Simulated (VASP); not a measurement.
The system is B2Te.

```
B Te
1.0
     4.69624    0.00000    0.00000
     0.00000    4.69624    0.00000
     0.00000    0.00000    4.69624
B Te
4 2
Direct
  0.25000 0.25000 0.25000
  0.25000 0.75000 0.75000
  0.75000 0.75000 0.25000
  0.75000 0.25000 0.75000
  0.00000 0.00000 0.00000
  0.50000 0.50000 0.50000
```

| Item | Value |
| --- | --- |
| Program | VASP 6.6.1 |
| Task | relaxation of cell and atoms |
| Functional | PBE |
| Potentials or basis | VASP PAW PBE potentials, release 64 (B, Te) |
| Cutoff | 500 eV |
| k mesh | 4 × 4 × 4 |
| Occupations | gaussian, width 0.1 eV |
| Spin | no spin polarisation |

At the start: pressure 12.0 GPa; volume 17.26 Å³/atom.

Q: Where does the relaxation end?

A: Over 4 steps the energy falls by 75.6 meV/atom and the volume is 19.83 Å³/atom (+14.9 %); space group Pn-3m (No. 224, to 0.1 Å) before and after.

The path:
```
step  energy change (eV)  largest force (eV/Å)  pressure (GPa)  volume (Å³)
   1              0.0000                0.0000           11.97       103.57
   2             -0.4104                0.0000           -2.46       124.13
   3             -0.4521                0.0000            0.53       117.93
   4             -0.4536                0.0000           -0.07       118.97
```

Final structure:
```
CELL_PARAMETERS angstrom
4.91834 0.00000 0.00000
0.00000 4.91834 0.00000
0.00000 0.00000 4.91834
ATOMIC_POSITIONS crystal
B 0.25000 0.25000 0.25000
B 0.25000 0.75000 0.75000
B 0.75000 0.75000 0.25000
B 0.75000 0.25000 0.75000
Te 0.00000 0.00000 0.00000
Te 0.50000 0.50000 0.50000
```

The PBE cell relaxation behind this (6 atoms in its input) needed 94 s of wall time on one MPI rank of Intel Xeon 8259CL. Command: `mpirun -np 1 vasp_std > vasp.out`. The host was shared with other jobs, which can slow a run.
